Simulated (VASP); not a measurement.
Crystal: NaF.

```
Na F
1.0
     0.00000    2.32330    2.32330
     2.32330    0.00000    2.32330
     2.32330    2.32330    0.00000
Na F
1 1
Direct
  0.00000 0.00000 0.00000
  0.50000 0.50000 0.50000
```

Base run:

```yaml
Program: VASP 6.6.1
Functional: PBE
Potentials_or_basis: VASP PAW PBE potentials, release 64 (Na_pv, F)
Cutoff: 600 eV
k_mesh: 6 × 6 × 6
Occupations: gaussian, width 0.05 eV
Spin: no spin polarisation
```

Its results: band gap on the k mesh 6.26 eV; pressure 1.5 GPa.

Question: The run is repeated on the same cell with these changes: functional from PBE to PBE-based screened hybrid with 30 % exact exchange; cutoff from 600 eV to 520 eV. What comes out?

Answer: Band gap on the k mesh 8.84 eV; pressure -0.5 GPa.

Caveats: the PAW data sets were made with another functional, which shifts forces and pressure a little (at least some runs).

Run times: of two timed runs behind this (inputs of 2 atoms), the shorter took 3.6 s of wall time and the longer 6.6 min, on one MPI rank of AMD EPYC 9R45 (Zen 5). For example: PBE single point, 3.6 s. The hosts were shared, so the times are rough.
